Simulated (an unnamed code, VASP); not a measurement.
## Be: VASP beside the unnamed code

File INCAR:

```
PREC = Accurate ; ENCUT = 520
EDIFF = 1E-6 ; ISMEAR = 0
SIGMA = 0.15 ; LREAL = False
LASPH = True ; NELM = 100
ALGO = Normal ; ISIF = 2
LWAVE = False ; LCHARG = False
GGA = PS ; NBANDS = 9
```

Contents of KPOINTS:

```
regular mesh
0
Gamma
  24 24 14
```

File POSCAR:

```
Be
1.0
    2.3684870445      0.0000000000      0.0000000000
   -1.1842435223      2.0511699490      0.0000000000
    0.0000000000      0.0000000000      3.6009000000
Be
2
Direct
    0.3333333333      0.6666666667      0.2500000000
    0.6666666667      0.3333333333      0.7500000000
```

Input for the unnamed code:

```yaml
crystal:
  lattice:
    - [2.3684870445, 0.0, 0.0]
    - [-1.1842435223, 2.051169949, 0.0]
    - [0.0, 0.0, 3.6009]
  atoms:
    - { symbol: Be, position: [0.3333333333, 0.6666666667, 0.25] }
    - { symbol: Be, position: [0.6666666667, 0.3333333333, 0.75] }
basis:
  ecutwfc: 420
kpoints:
  mp_grid: { grid: [24, 24, 14] }
hamiltonian:
  xc: pbesol
scf:
  occupations: { method: gaussian, width: 0.15 }
output:
  forces: true
  stress: true
  eigenvalues: true
  write_density: true
  write_potential: true
  elf: true
  volumetric_format: npy
```

Change from the starting cell: strain +0.030 along x and y, +0.000 along z, atoms carried along.

Alike in both runs: task single point; functional PBEsol; k mesh 24 × 24 × 14; occupations gaussian, width 0.15 eV; no spin polarisation.

|  | VASP | unnamed code |
| --- | --- | --- |
| version | VASP 6.6.1 | unnamed code |
| potentials or method | VASP PAW PBE potentials, release 64 (Be) | scalar-relativistic, plane waves, PAW |
| plane-wave cutoff (eV) | 520 | 420 |
| valence electrons in the cell | 4 | 4 |

|  | VASP | unnamed code | unnamed code less VASP |
| --- | --- | --- | --- |
| gap on the k mesh at the Fermi level (eV) | none | none | - |
| pressure (GPa) | -10.6 | -10.9 | -0.28 |
| traceless stress, the component that is largest in VASP (GPa) | 5.25 | 5.19 | -0.058 |

VASP's potentials were made for PBE, not for PBEsol. A gap of «none» marks a metal or a gap that the smearing closes. With one functional, cell and mesh, what is left measures potentials, basis and numerics.

Run times:

|  | VASP | unnamed code |
| --- | --- | --- |
| wall time | not given | 5 s |
| run on | 1 core | 1 thread |
| processor | Intel Xeon 6975P-C (Granite Rapids) | Arm Neoverse V1 |
| launch command | `mpirun -np 1 vasp_std > vasp.out` | `dft run input.yaml --threads 1 --pin off --max-ram 2560MiB --backend cpu --events-out ev --progress --plain --runs-dir out` |

Each time is that of a single run on a host shared with other jobs, which can slow it. A run may also have computed things that aren't shown. The unnamed code was a development build. These times show the scale of the cost.
